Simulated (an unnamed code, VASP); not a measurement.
# Two plane-wave programs on Ca

```
CELL_PARAMETERS angstrom
-4.57622 4.57622 4.57622
4.57622 -4.57622 4.57622
4.57622 4.57622 -4.57622
ATOMIC_POSITIONS crystal
Ca 0.20600 0.20600 0.20600
Ca 0.50000 0.00000 0.29400
Ca 0.29400 0.50000 0.00000
Ca 0.00000 0.29400 0.50000
Ca 0.79400 0.79400 0.79400
Ca 0.50000 0.00000 0.70600
Ca 0.70600 0.50000 0.00000
Ca 0.00000 0.70600 0.50000
```

Alike in both runs: task relaxation of cell and atoms; functional PBE; k mesh 4 × 4 × 4; occupations gaussian, width 0.1 eV; no spin polarisation.

|  | VASP | unnamed code |
| --- | --- | --- |
| version | VASP 6.6.1 | unnamed code |
| potentials or method | VASP PAW PBE potentials, release 64 (Ca_sv) | scalar-relativistic, plane waves, PAW |
| plane-wave cutoff (eV) | 600 | 420 |
| valence electrons in the cell | 80 | 80 |

```csv
,VASP,unnamed code,unnamed code less VASP
"gap on the k mesh at the Fermi level, each at its own relaxed structure (eV)",none,none,-
relaxed volume (Å³/atom),50.63,50.80,+0.172
relaxed length of the cell vector where the two differ most in proportion (Å),8.073,8.082,+0.0091
```

A gap of «none» marks a metal or a gap that the smearing closes.
